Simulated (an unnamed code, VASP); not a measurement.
BaHfO3: VASP beside the unnamed code

```
Ba Hf O
1.0
     4.20498    0.00000    0.00000
     0.00000    4.20498    0.00000
     0.00000    0.00000    4.20498
Ba Hf O
1 1 3
Direct
  0.50000 0.50000 0.50000
  0.00000 0.00000 0.00000
  0.00000 0.00000 0.50000
  0.50000 0.00000 0.00000
  0.00000 0.50000 0.00000
```

Alike in both runs: task single point; functional PBE; k mesh 4 × 4 × 4; occupations gaussian, width 0.1 eV; no spin polarisation.

|  | VASP | unnamed code |
| --- | --- | --- |
| version | VASP 6.6.1 | unnamed code |
| potentials or method | VASP PAW PBE potentials, release 64 (Ba_sv, Hf_pv, O) | scalar-relativistic, plane waves, PAW |
| plane-wave cutoff (eV) | 600 | 420 |
| valence electrons in the cell | 38 | 54 |

```tsv
	VASP	unnamed code	unnamed code less VASP
gap on the k mesh at the Fermi level (eV)	3.53	3.62	+0.086
least direct gap on the mesh (eV)	3.77	3.75	-0.019
pressure (GPa)	-0.6	0.2	+0.72
```

With one functional, cell and mesh, what is left measures potentials, basis and numerics. VASP's potentials hold 38 valence electrons a cell and the unnamed code's 54, so a difference there can come from the potentials and not from the codes.

Spin-orbit coupling is off throughout.

How long it took:

- unnamed code: 2.3 s of wall time on 1 thread of an Intel Xeon Platinum 8259CL (Skylake/Cascade Lake), started by `dft run input.yaml --threads 1 --pin off --max-ram 2560MiB --backend cpu --events-out ev --progress --plain --runs-dir out`.

Each run was timed once on a shared host, so it is rough. A run may also have computed things that aren't shown. The unnamed code was a development build. These times show the scale of the cost.
